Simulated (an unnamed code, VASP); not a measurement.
## One calculation of ScAlN2, two programs

```
Sc Al N
1.0
     1.51226    0.87310    4.88598
    -1.51226    0.87310    4.88598
     0.00000   -1.74621    4.88598
Sc Al N
1 1 2
Cartesian
  1.5123 0.8731 4.8860
  0.0000 0.0000 7.3290
  0.0000 0.0000 3.5700
  0.0000 0.0000 11.0879
```

Alike in both runs: task single point; functional PBE; k mesh 8 × 8 × 8; no spin polarisation.

|  | VASP | unnamed code |
| --- | --- | --- |
| version | VASP 6.6.1 | unnamed code |
| potentials or method | VASP PAW PBE potentials, release 64 (Sc_sv, Al, N_h) | plane waves, PAW |
| plane-wave cutoff (eV) | 1330 | 420 |
| occupations | gaussian, width 0.01 eV | fixed |
| valence electrons in the cell | 24 | 24 |

VASP gave:

- gap on the k mesh at the Fermi level (eV): 0.73
- pressure (GPa): 7.8
- rms of the force components (eV/Å): 0.055

Which values does the unnamed code return?

gap on the k mesh at the Fermi level (eV): 0.75; pressure (GPa): 7.1; rms of the force components (eV/Å): 0.024.

Atom by atom the forces differ by 0.031 eV/Å (rms over components).

Cost of the runs:

|  | VASP | unnamed code |
| --- | --- | --- |
| wall time | not given | 1.5 s |
| run on | 1 core | 2 threads |
| processor | Intel Xeon 6975P-C (Granite Rapids) | Arm Neoverse V1 |
| launch command | `mpirun -np 1 vasp_std > vasp.out` | `dft run input.yaml --threads 2 --pin off --max-ram 2764MiB --backend cpu --events-out ev --progress --plain --runs-dir out` |

Each time is that of a single run on a shared host, so it is rough. A run may also have computed things that aren't shown. The unnamed code was a development build.
